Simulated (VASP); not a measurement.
The system is Mo.

```xyz
1
Lattice="-1.5734 1.5734 1.5734 1.5734 -1.5734 1.5734 1.5734 1.5734 -1.5734" Properties=species:S:1:pos:R:3 pbc="T T T"
Mo    0.0000    0.0000    0.0000
```

| Item | Value |
| --- | --- |
| Program | VASP 6.6.1 |
| Task | relaxation of cell and atoms |
| Functional | LDA |
| Potentials or basis | VASP PAW LDA potentials, release 64 (Mo_sv) |
| Cutoff | 600 eV |
| k mesh | 19 × 19 × 19 |
| Occupations | fermi-dirac, width 0.08 eV |
| Spin | no spin polarisation |

At the start: pressure -8.2 GPa; volume 15.58 Å³/atom.

**Question.** How do energy, volume and symmetry change on relaxing?

**Answer.** Over 4 steps the energy falls by 12.2 meV/atom and the volume is 15.12 Å³/atom (-3.0 %); space group Im-3m (No. 229, to 0.1 Å) before and after.

Step by step:
| step | energy change (eV) | largest force (eV/Å) | pressure (GPa) | volume (Å³) |
| --- | --- | --- | --- | --- |
| 1 | 0.0000 | 0.0000 | -8.23 | 15.58 |
| 2 | 0.1014 | 0.0000 | 30.84 | 13.84 |
| 3 | -0.0122 | 0.0000 | -0.31 | 15.13 |
| 4 | -0.0122 | 0.0000 | -0.04 | 15.12 |

Final structure:
```
Mo
1.0
    -1.55773    1.55773    1.55773
     1.55773   -1.55773    1.55773
     1.55773    1.55773   -1.55773
Mo
1
Direct
  0.00000 0.00000 0.00000
```

The LDA cell relaxation behind this took 34 s of wall time on one MPI rank of Intel Xeon 6975P-C (Granite Rapids). The command was `mpirun -np 1 vasp_std > vasp.out`. The host was shared with other jobs, which can slow a run.
